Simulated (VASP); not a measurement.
Wanted: the native input for a VASP 6.6.1 run.

```
Task                   : single point
Functional             : PBE
Potentials or basis    : VASP PAW PBE potentials, release 64 (Ga_d, Si, Te)
Cutoff                 : 500 eV
k mesh                 : 3 × 3 × 3
Occupations            : fermi-dirac, width 0.1 eV
Spin                   : no spin polarisation
Dipole correction      : no
Further INCAR settings : ALGO = Normal; EDIFF = 1e-06; NBANDS = 26
```

The structure of GaSiTe3 lies in POSCAR:

```
GaSiTe3
1.0
    3.4282730000      5.9379420000      0.0000000000
   -3.4282730000      5.9379420000      0.0000000000
    0.0000000000      0.0000000000      6.9140000000
Ga Si Te
1 1 3
Direct
    0.3333000000      0.3334000000      0.4999000000
    0.0000000000      0.0000000000      0.3382000000
    0.0000000000      0.6601000000      0.2340300000
    0.3399000000      0.0000000000      0.2340300000
    0.6601000000      0.3399000000      0.2340300000
```

The input as run:

INCAR

```
SYSTEM = GaSiTe3
PREC     = Accurate       ! precision mode
ENCUT    = 500            ! plane-wave cutoff, eV
EDIFF    = 1E-6           ! SCF threshold, eV
ISMEAR   = -1             ! smearing method
SIGMA    = 0.1            ! smearing width, eV
LREAL    = .FALSE.        ! projectors in reciprocal space
LASPH    = .TRUE.         ! aspherical terms in the spheres
NELM     = 120            ! most SCF steps
ALGO     = Normal         ! electronic algorithm
ISIF     = 2              ! what is computed and relaxed
LWAVE    = .FALSE.        ! write WAVECAR
LCHARG   = .FALSE.        ! write CHGCAR
GGA      = PE             ! functional
NBANDS   = 26             ! bands
GGA_COMPAT= .FALSE.
```

KPOINTS

```
Automatic mesh
0
G
  3 3 3
  0 0 0
```

Potentials or basis: VASP PAW PBE potentials, release 64 (Ga_d, Si, Te).

Command:

```sh
$ cat potpaw_PBE.64/Ga_d/POTCAR potpaw_PBE.64/Si/POTCAR potpaw_PBE.64/Te/POTCAR > POTCAR
$ mpirun -np 1 vasp_std > vasp.out
```

Results of the run:

The pressure is 0.3 GPa and the largest force is 0.789 eV/Å.

Wall time 94 s on 1 thread of Intel(R) Xeon(R) Platinum 8488C (Sapphire Rapids) (shared host), peak memory 0.39 GiB.
